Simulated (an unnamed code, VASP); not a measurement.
BAs: VASP beside the unnamed code

```xyz
2
Lattice="3.3563 0.0000 0.0000 -1.6781 2.9066 0.0000 0.0000 0.0000 23.8000" Properties=species:S:1:pos:R:3 pbc="T T T"
B     0.0000    1.9377    7.0000
As    1.6781    0.9689    7.0000
```

Alike in both runs: functional PBEsol; dispersion D4; k mesh 12 × 12 × 1; occupations gaussian, width 0.03 eV; no spin polarisation.

The unnamed code relaxed the structure, and its values are those at the end. VASP's run is a single point on that final structure, the one shown.

|  | VASP | unnamed code |
| --- | --- | --- |
| version | VASP 6.6.1 | unnamed code |
| potentials or method | VASP PAW PBE potentials, release 64 (B, As) | scalar-relativistic, plane waves, PAW |
| plane-wave cutoff (eV) | 420 | 420 |
| valence electrons in the cell | 8 | 18 |

```csv
,VASP,unnamed code,unnamed code less VASP
gap on the k mesh at the Fermi level (eV),0.73,0.74,+0.012
least direct gap on the mesh (eV),0.73,0.74,+0.012
```

VASP's potentials were made for PBE, not for PBEsol, and the unnamed code warns of the same on its side. VASP's potentials hold 8 valence electrons a cell and the unnamed code's 18, so a difference there can come from the potentials and not from the codes. The unnamed code's warnings: slab cell height set, structure snapped to symmetry.

Time and hardware:

- unnamed code: 16 s of wall time on 4 threads of an Arm Neoverse N1, started by `dft run input.yaml --threads 4 --pin off --max-ram 12288MiB --backend cpu --events-out ev --progress --plain --runs-dir out`.

Each time is that of a single run on a host shared with other jobs, which can slow it. The unnamed code's time covers its whole relaxation, of 4 steps. The unnamed code was a development build.
